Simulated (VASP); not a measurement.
Ta, 1 atom in the cell. The structure is trigonal, space group R-3m (No. 166). Conventional cell: a = 5.538 Å, b = 5.538 Å, c = 2.035 Å, α = 90.00°, β = 90.00°, γ = 120.00°. Within 2.7 Å of Ta (site symmetry -3m) lie 2 Ta at 2.03 Å.  This cell differs from its parent crystal: ratio of the length along [111] to the lengths across it x 0.6, volume and fractional coordinates fixed.

| Item | Value |
| --- | --- |
| Program | VASP 6.6.1 |
| Task | single point |
| Functional | LDA |
| Potentials or basis | VASP PAW LDA potentials, release 64 (Ta_pv) |
| Cutoff | 520 eV |
| k mesh | 22 × 22 × 22 |
| Occupations | gaussian, width 0.15 eV |
| Spin | no spin polarisation |
| Dipole correction | no |
| Further INCAR settings | ALGO = Fast; EDIFF = 1e-06; NBANDS = 12 |

Potentials or basis: VASP PAW LDA potentials, release 64 (Ta_pv).

The run is started by

```bash
$ cat potpaw_LDA.64/Ta_pv/POTCAR > POTCAR
$ mpirun -np 1 vasp_std > vasp.out
```

Hardware: 1 thread of Intel(R) Xeon(R) 6975P-C (Granite Rapids), with other jobs on the host.

Problem. How long does it take, and how much memory?

Solution. Run time: 56 s on 1 thread of Intel(R) Xeon(R) 6975P-C (Granite Rapids), with other jobs on the host, peak memory 0.3 GiB. Counts: scf iterations 11, k points 1024.
